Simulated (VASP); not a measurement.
Ti3Ge2:

```xyz
5
Lattice="4.2541 0.0000 0.0000 -2.1270 3.6841 0.0000 0.0000 0.0000 5.1906" Properties=species:S:1:pos:R:3 pbc="T T T"
Ti    0.0000    0.0000    0.0000
Ti    0.0000    2.4561    1.8163
Ti    2.1270    1.2280    3.3743
Ge    0.0000    2.4561    4.3576
Ge    2.1270    1.2280    0.8330
```

The cell was generated, and may not be a known phase.

| Quantity | Value |
| --- | --- |
| Program | VASP 6.6.1 |
| Task | relaxation of cell and atoms |
| Functional | PBE |
| Potentials or basis | VASP PAW PBE potentials, release 64 (Ti_sv, Ge_d) |
| Cutoff | 600 eV |
| k mesh | 6 × 6 × 4 |
| Occupations | gaussian, width 0.1 eV |
| Spin | no spin polarisation |

At the start: pressure 10.1 GPa; volume 16.27 Å³/atom.

Question: How do energy, volume and symmetry change on relaxing?

Answer: Over 23 steps the energy falls by 140.3 meV/atom and the volume is 18.06 Å³/atom (+11.0 %); space group P-3m1 (No. 164, to 0.1 Å) before and after.

The path:
```tsv
step	energy change (eV)	largest force (eV/Å)	pressure (GPa)	volume (Å³)
1	0.0000	1.2704	10.09	81.35
2	-0.2255	0.8479	-6.40	94.02
3	-0.2968	0.9535	-1.89	89.52
4	-0.4250	0.6717	-1.24	89.15
5	-0.5751	0.3471	1.03	88.27
6	-0.5795	0.3305	1.60	88.08
7	-0.5894	0.1145	-1.80	91.16
8	-0.5950	0.1795	-0.54	89.97
9	-0.6035	0.0766	-0.12	89.64
10	-0.6079	0.2358	0.94	88.97
11	-0.6108	0.2579	0.89	89.06
12	-0.6189	0.3251	0.60	89.34
13	-0.6325	0.4738	0.05	89.86
14	-0.5785	0.9085	-0.57	90.81
15	-0.6335	0.5011	-0.05	89.97
16	-0.6467	0.4422	-0.23	90.16
17	-0.6606	0.2626	-0.73	90.66
18	-0.6752	0.1624	-0.45	90.46
19	-0.6913	0.1171	0.29	89.93
20	-0.6991	0.0499	0.09	90.17
21	-0.7015	0.0462	-0.11	90.42
22	-0.7016	0.0433	-0.11	90.41
23	-0.7017	0.0363	0.00	90.31
```

Final structure:
```
Ti Ge
1.0
     4.45528    0.00000    0.00000
    -2.22764    3.85838    0.00000
     0.00000    0.00000    5.25356
Ti Ge
3 2
Direct
  0.00000 0.00000 0.00000
  0.33333 0.66667 0.26614
  0.66667 0.33333 0.73386
  0.33333 0.66667 0.76313
  0.66667 0.33333 0.23687
```

Run time: the PBE cell relaxation behind this (5 atoms in its input) took 17 min of wall time on one MPI rank of AMD EPYC 9R45 (Zen 5). Launch command: `mpirun -np 1 vasp_std > vasp.out`. The host was shared with other jobs, which can slow a run.
